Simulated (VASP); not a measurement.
# TaF (P4/mmm) in VASP: further runs, part 2 of 2

VASP 6.6.1. Earlier steps stand in the parts before.

## Step 3: Relaxation of cell and atoms, PBE

INCAR reads:

```
SYSTEM = TaF
PREC     = Accurate       ! precision mode
ENCUT    = 600            ! plane-wave cutoff, eV
EDIFF    = 1E-7           ! SCF threshold, eV
ISMEAR   = 0              ! smearing method
SIGMA    = 0.2            ! smearing width, eV
LREAL    = .FALSE.        ! projectors in reciprocal space
LASPH    = .TRUE.         ! aspherical terms in the spheres
NELM     = 120            ! most SCF steps
ALGO     = Normal         ! electronic algorithm
ISIF     = 3              ! what is computed and relaxed
LWAVE    = .FALSE.        ! write WAVECAR
LCHARG   = .FALSE.        ! write CHGCAR
GGA      = PE             ! functional
IBRION   = 2              ! ionic algorithm
NSW      = 36             ! ionic steps
EDIFFG   = -0.08          ! ionic threshold
GGA_COMPAT= .FALSE.      
NELMIN   = 4
```

KPOINTS reads:

```
regular mesh
0
G
  6 6 6
  0 0 0
```

POSCAR reads:

```
TaF
1.0
    3.0371657000      0.0000000000      0.0000000000
    0.0000000000      3.0371657000      0.0000000000
    0.0000000000      0.0000000000      3.0769052400
Ta F
1 1
Direct
    0.5000000000      0.5000000000      0.5000000000
    0.0000000000      0.0000000000      0.5000000000
```

Potentials or basis: VASP PAW PBE potentials, release 64 (Ta_pv, F).

Run with:

```
> cat potpaw_PBE.64/Ta_pv/POTCAR potpaw_PBE.64/F/POTCAR > POTCAR
> mpirun -np 1 vasp_std > vasp.out
```

OUTCAR:

```text
SYSTEM = TaF
   PREC = Accurate
   ENCUT = 600
   EDIFF = 1E-7
   ISMEAR = 0
   LREAL = .FALSE.
   LASPH = .TRUE.
   NELM = 120
   ISIF = 3
   GGA = PE
   IBRION = 2
   NSW = 36
   EDIFFG = -0.08
   NELMIN = 4

 ion  position               nearest neighbor table
   1  0.500  0.500  0.500-   2 2.15   2 2.15   2 2.15   2 2.15
   2  0.000  0.000  0.500-   1 2.15   1 2.15   1 2.15   1 2.15

  LATTYP: Found a simple tetragonal cell.
 ALAT       =     3.0371657000
 C/A-ratio  =     1.0130844162

  Lattice vectors:

 A1 = (   3.0371657000,   0.0000000000,   0.0000000000)
 A2 = (   0.0000000000,   3.0371657000,   0.0000000000)
 A3 = (   0.0000000000,   0.0000000000,   3.0769052400)

Analysis of symmetry for initial positions (statically):
=====================================================================
 Subroutine PRICEL returns:
 Original cell was already a primitive cell.

 Routine SETGRP: Setting up the symmetry group for a
 simple tetragonal supercell.

 Subroutine GETGRP returns: Found 16 space group operations
 (whereof 16 operations were pure point group operations)
 out of a pool of 16 trial point group operations.

The static configuration has the point symmetry D_4h.

Analysis of symmetry for dynamics (positions and initial velocities):
=====================================================================
 Subroutine PRICEL returns:
 Original cell was already a primitive cell.

 Routine SETGRP: Setting up the symmetry group for a
 simple tetragonal supercell.

 Subroutine GETGRP returns: Found 16 space group operations
 (whereof 16 operations were pure point group operations)
 out of a pool of 16 trial point group operations.

The dynamic configuration has the point symmetry D_4h.

 Subroutine INISYM returns: Found 16 space group operations
 (whereof 16 operations are pure point group operations),
 and found     1 'primitive' translations

----------------------------------------------------------------------------------------

                                     Primitive cell

  volume of cell :      28.3825

  direct lattice vectors                    reciprocal lattice vectors
     3.037165700  0.000000000  0.000000000     0.329254344  0.000000000  0.000000000
     0.000000000  3.037165700  0.000000000     0.000000000  0.329254344  0.000000000
     0.000000000  0.000000000  3.076905240     0.000000000  0.000000000  0.325001884

  length of vectors
     3.037165700  3.037165700  3.076905240     0.329254344  0.329254344  0.325001884

  position of ions in fractional coordinates (direct lattice)
     0.500000000  0.500000000  0.500000000
     0.000000000  0.000000000  0.500000000

  ion indices of the primitive-cell ions
   primitive index   ion index
                 1           1
                 2           2

----------------------------------------------------------------------------------------

 KPOINTS: regular mesh

Automatic generation of k-mesh.
 Grid dimensions read from file:
 generate k-points for:    6    6    6

 Generating k-lattice:

  Cartesian coordinates                     Fractional coordinates (reciprocal lattice)
     0.054875724  0.000000000  0.000000000     0.166666667  0.000000000  0.000000000
[... 43 lines left out ...]
   total plane-waves  NPLWV =  16128
   dimension x,y,z NGX =    24 NGY =   24 NGZ =   28
   dimension x,y,z NGXF=    48 NGYF=   48 NGZF=   56
   ions per type =               1   1
   NGX,Y,Z   is equivalent  to a cutoff of  13.14, 13.14, 15.13 a.u.
   NGXF,Y,Z  is equivalent  to a cutoff of  26.27, 26.27, 30.26 a.u.
 SYSTEM =  TaF
   PREC   = accura    normal or accurate (medium, high low for compatibility)
   ISTART =      0    job   : 0-new  1-cont  2-samecut
   ICHARG =      2    charge: 1-file 2-atom 10-const
   ISPIN  =      1    spin polarized calculation?
   LNONCOLLINEAR =      F non collinear calculations
   LSORBIT =      F    spin-orbit coupling
   LASPH  =      T    aspherical Exc in radial PAW
   ENCUT  =  600.0 eV  44.10 Ry    6.64 a.u.   6.07  6.07  6.15*2*pi/ulx,y,z
   NELM   =    120;   NELMIN=  4; NELMDL= -5     # of ELM steps
   EDIFF  = 0.1E-06   stopping-criterion for ELM
   LREAL  =      F    real-space projection
   EDIFFG = -.8E-01   stopping-criterion for IOM
   NSW    =     36    number of steps for IOM
   IBRION =      2    ionic relax: 0-MD 1-quasi-New 2-CG
   NFREE  =      1    steps in history (QN), initial steepest desc. (CG)
   ISIF   =      3    stress and relaxation
   ISYM   =      2    0-nonsym 1-usesym 2-fastsym
   POTIM  = 0.5000    time-step for ionic-motion
   TEBEG  =    0.0;   TEEND  =   0.0 temperature during run
   PSTRESS=    0.0 pullay stress
   NELECT =      18.0000    total number of electrons
   NUPDOWN=      -1.0000    fix difference up-down
   EMIN   =  10.00;   EMAX   =-10.00  energy-range for DOS
   EFERMI =   0.00;   METHOD = LEGACY
   ISMEAR =     0;   SIGMA  =   0.20  broadening in eV -4-tet -1-fermi 0-gaus
   EFERMI_NEDOS =   21; number of points for ismear=-14 and -15
   IALGO  =     38    algorithm
   IMIX   =      4    mixing-type and parameters
     AMIX     =   0.40;   BMIX     =  1.00
     AMIX_MAG =   1.60;   BMIX_MAG =  1.00
  volume/ion in A,a.u.               =      14.19        95.77
  Fermi-wavevector in a.u.,A,eV,Ry     =   1.406529  2.657954 26.916723  1.978323
  Thomas-Fermi vector in A             =   2.528880
   LORBIT       =      0    0 simple, 1 ext, 2 COOP (PROOUT), +10 PAW based schemes
   GGA     = PE    functional components
   LHFCALC =     F    Hartree Fock is set to
   AEXX    =    0.0000 exact exchange contribution
   IVDW    =     0    specifies the selected vdW correction
   LEPSILON=     F    determine dielectric tensor
   LRPA    =     F    only Hartree local field effects (RPA)
 conjugate gradient relaxation of ions
 non-spin polarized calculation
 Gauss-broadening in eV      SIGMA  =   0.20
  energy-cutoff  :      600.00
  volume of cell :       28.38
 maximum number of plane-waves:       968
   NGX = 13   NGY = 13   NGZ = 13

--------------------------------------- Ionic step        1  -------------------------------------------

 number of electron      18.0000012 magnetization

 Free energy of the ion-electron system (eV)
  ---------------------------------------------------
  ext. energy  EPLUGINS =         0.00000000
  ---------------------------------------------------
  free energy    TOTEN  =       -14.14632250 eV

  energy without entropy =      -14.12223794  energy(sigma->0) =      -14.13428022

------------------------ aborting loop because EDIFF is reached ----------------------------------------

  FORCE on cell =-STRESS in cart. coord.  units (eV):
  Direction    XX          YY          ZZ          XY          YZ          ZX
  --------------------------------------------------------------------------------------
  -------------------------------------------------------------------------------------
  Total        3.5748814      3.5748814     -3.2884264      0.0000000      0.0000000      0.0000000
  in kB      201.7999844    201.7999844   -185.6297636      0.0000000      0.0000000      0.0000000
  external PRESSURE =      72.6567350 kB  Pullay stress =       0.0000000 kB
[... 59 lines left out ...]
--------------------------------------- Ionic step        3  -------------------------------------------

 number of electron      17.9999999 magnetization

 E-fermi :   5.1303     XC(G=0): -11.2938

 val. band max:        5.1263591751   @ k =   0.3333   0.0000   0.5000
 cond. band min:       5.1928922494   @ k =   0.5000   0.0000   0.3333
 fundamental gap:      0.0665330743
 Fermi energy:         5.1302802732

 k-point     1 :       0.0000    0.0000    0.0000
  band No.  band energies     occupation
      1     -30.5717      2.00000
      2     -30.5717      2.00000
      3     -29.8405      2.00000
      4     -21.5627      2.00000
      5      -2.9333      2.00000
      6      -2.9333      2.00000
      7      -1.4856      2.00000
      8       0.0687      2.00000
      9       2.0122      2.00000
     10       4.0941      2.00000
     11       6.4659      0.00000
     12       8.2214      0.00000
     13       8.2214      0.00000
[... 439 lines left out ...]
--------------------------------------- Ionic step        5  -------------------------------------------

 number of electron      17.9999997 magnetization

 Free energy of the ion-electron system (eV)
  ---------------------------------------------------
  ext. energy  EPLUGINS =         0.00000000
  ---------------------------------------------------
  free energy    TOTEN  =       -14.59909497 eV

  energy without entropy =      -14.57399104  energy(sigma->0) =      -14.58654301

 E-fermi :   5.9009     XC(G=0): -11.7498

 val. band max:        5.8766294726   @ k =   0.1667   0.1667   0.1667
 cond. band min:       5.9460836946   @ k =   0.5000   0.0000   0.0000
 fundamental gap:      0.0694542220
 Fermi energy:         5.9008679933

 k-point     1 :       0.0000    0.0000    0.0000
  band No.  band energies     occupation
      1     -29.5530      2.00000
      2     -29.5530      2.00000
      3     -28.3947      2.00000
      4     -21.0247      2.00000
      5      -2.3478      2.00000
      6      -2.3478      2.00000
      7      -0.4915      2.00000
      8       0.5581      2.00000
      9       2.5351      2.00000
     10       4.5140      2.00000
     11       7.2313      0.00000
     12      10.0676      0.00000
     13      10.0676      0.00000
[... 397 lines left out ...]
  FREE ENERGIE OF THE ION-ELECTRON SYSTEM (eV)
  ---------------------------------------------------
  free  energy   TOTEN  =       -14.5990949693 eV

  energy  without entropy=      -14.5739910442  energy(sigma->0) =      -14.58654301

 reached required accuracy - stopping structural energy minimisation
```

Wall time 38 s (1 thread of Intel Xeon 8481C, shared host); peak memory 0.16 GiB.

Results:

```yaml
Free_energy: -14.5991 eV
Relaxed_volume: 13.94 Å³/atom
Relaxed_cell: a = 3.249 Å, b = 3.249 Å, c = 2.641 Å, α = 90.00°, β = 90.00°, γ = 90.00°
Space_group_after_relaxing_to_0.1_Å: P4/mmm (No. 123)
Energy_gained_by_relaxing: 226.4 meV/atom
Ionic_steps: 5
Pressure_after_relaxing: -0.2 GPa
Band_gap_on_the_k_mesh: zero (bands 9 and 10 overlap by 2.36 eV)
```

Stress tensor (GPa, compression positive):
```
-0.29  0.00  0.00
 0.00 -0.29  0.00
 0.00  0.00  0.05
```

The path:
| step | energy change (eV) | largest force (eV/Å) | pressure (GPa) | volume (Å³) |
| --- | --- | --- | --- | --- |
| 1 | 0.0000 | 0.0000 | 7.27 | 28.38 |
| 2 | -0.3193 | 0.0000 | -10.61 | 30.83 |
| 3 | -0.3182 | 0.0000 | -9.13 | 30.53 |
| 4 | -0.4504 | 0.0000 | 1.27 | 27.60 |
| 5 | -0.4528 | 0.0000 | -0.18 | 27.88 |

Final structure:
```cif
data_structure
_symmetry_space_group_name_H-M 'P 1'
_symmetry_Int_Tables_number 1
_cell_length_a 3.2492
_cell_length_b 3.2492
_cell_length_c 2.6412
_cell_angle_alpha 90.000
_cell_angle_beta 90.000
_cell_angle_gamma 90.000
_cell_volume 27.88
loop_
_atom_site_label
_atom_site_type_symbol
_atom_site_fract_x
_atom_site_fract_y
_atom_site_fract_z
_atom_site_occupancy
Ta1 Ta 0.50000 0.50000 0.50000 1
F1 F 0.00000 0.00000 0.50000 1
```

Caveat: spin-orbit coupling is left out, which moves the levels of the heavy elements.

The gap in the log of VASP goes by the Fermi energy; the results here count the filled bands.